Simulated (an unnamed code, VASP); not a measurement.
**Two plane-wave programs on Zn4O**

The input INCAR:

```
SYSTEM = Zn4O
PREC = Accurate ; ENCUT = 600
EDIFF = 1E-6 ; ISMEAR = 0
SIGMA = 0.2 ; LREAL = .False.
LASPH = .True. ; NELM = 80
ALGO = Normal ; ISIF = 3
LWAVE = .False. ; LCHARG = .False.
GGA = PE ; IBRION = 2
NSW = 36 ; EDIFFG = -0.08
```

The input KPOINTS:

```
Automatic mesh
0
Gamma
  5 5 3
  0 0 0
```

POSCAR

```
Zn4O
1.0
    4.1912469100      0.0000000000      0.0000000000
   -2.0956234600      3.6297263000      0.0000000000
    0.0000000000      0.0000000000      5.0406430900
Zn O
4 1
Direct
    0.3611365400      0.0000000000      0.6799309000
    0.0000000000      0.3611365400      0.6799309000
    0.6388634600      0.6388634600      0.6799309000
    0.0000000000      0.0000000000      0.2774208300
    0.0000000000      0.0000000000      0.7867693000
```

Input for the unnamed code:

```yaml
crystal:
  lattice:
    - [4.19124691, 0.0, 0.0]
    - [-2.09562346, 3.6297263, 0.0]
    - [0.0, 0.0, 5.04064309]
  atoms:
    - { symbol: Zn, position: [0.36113654, 0.0, 0.6799309] }
    - { symbol: Zn, position: [0.0, 0.36113654, 0.6799309] }
    - { symbol: Zn, position: [0.63886346, 0.63886346, 0.6799309] }
    - { symbol: Zn, position: [0.0, 0.0, 0.27742083] }
    - { symbol: O, position: [0.0, 0.0, 0.7867693] }
basis:
  ecutwfc: 420
kpoints:
  mp_grid: { grid: [5, 5, 3] }
hamiltonian:
  xc: pbe
scf:
  occupations: { method: gaussian, width: 0.2 }
  lower_state_search: "off"
output:
  forces: true
  stress: true
  eigenvalues: true
relax:
  adjacent_minimum: "off"
  f_tol: 0.08
  max_steps: 16
  cell: { stress_tol: 0.8 }
```

Alike in both runs: task relaxation of cell and atoms; functional PBE; k mesh 5 × 5 × 3; occupations gaussian, width 0.2 eV; no spin polarisation.

|  | VASP | unnamed code |
| --- | --- | --- |
| version | VASP 6.6.1 | unnamed code |
| potentials or method | VASP PAW PBE potentials, release 64 (Zn, O), cutoff 600 eV | scalar-relativistic, plane waves, PAW |
| valence electrons in the cell | 54 | 54 |

```csv
,VASP,unnamed code,unnamed code less VASP
"gap on the k mesh at the Fermi level, each at its own relaxed structure (eV)",none,none,-
relaxed volume (Å³/atom),19.57,19.41,-0.161
relaxed cell length with the largest relative difference (Å),4.600,4.581,-0.0189
```

A gap of «none» marks a metal or a gap that the smearing closes.

The k mesh is coarse, so the values compare programs but aren't converged. Noted on VASP's run: the volume moved by over 15 %.

Time and hardware:

- unnamed code: 19 s of wall time on 1 thread of an Intel Xeon 6975P-C (Granite Rapids), started by `dft run input.yaml --threads 1 --pin off --max-ram 2560MiB --backend cpu --events-out ev --progress --plain --runs-dir out`.

Each time is that of a single run on a host shared with other jobs, which can slow it. The unnamed code's time covers its whole relaxation, of 9 steps. The unnamed code was a development build.
